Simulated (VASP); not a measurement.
**TaO4: single point with PBE**

Crystal: TaO4.

```
Ta O
1.0
     3.94819    0.00000    0.00000
     0.00000    3.94819    0.00000
     0.00000    0.00000    3.94819
Ta O
1 4
Cartesian
  0.0000 0.0000 0.0000
  1.9741 0.0000 0.0000
  0.0000 1.9741 0.0000
  0.0000 0.0000 1.9741
  1.9741 1.9741 1.9741
```

The cell was generated, and may not be a known phase.

| Quantity | Value |
| --- | --- |
| Program | VASP 6.6.1 |
| Task | single point |
| Functional | PBE |
| Potentials or basis | VASP PAW PBE potentials, release 64 (Ta_pv, O) |
| Cutoff | 600 eV |
| k mesh | 4 × 4 × 4 |
| Occupations | gaussian, width 0.2 eV |
| Spin | no spin polarisation |

| Item | Value |
| --- | --- |
| Pressure | 0.8 GPa |
| Band gap on the k mesh | zero (an odd number of electrons rules out a gap without spin polarisation) |

Levels at points of the mesh, in eV from the Fermi level:
```
           k point  band 15  band 16  band 17  band 18  band 19  band 20
(0.00, 0.00, 0.00)    -0.89    -0.89     0.36     0.36     0.36     2.74
(0.50, 0.00, 0.00)    -0.76    -0.76    -0.72    -0.14    -0.14     2.82
(0.50, 0.50, 0.00)    -1.63    -0.61     0.06     0.26     0.26     5.41
(0.50, 0.50, 0.50)     0.01     0.01     0.07     0.07     0.07     6.87
```

Run time: 23 s on 1 thread of Intel Xeon 8481C (shared host), peak memory 0.18 GiB.

Caveat: the k points lie up to 0.40 Å⁻¹ apart, too coarse for converged energies and pressures of a metal; spin-orbit coupling is left out, which moves the levels of the heavy elements; an odd number of electrons without spin polarisation forces a metal; a magnetic or distorted state may lie lower.
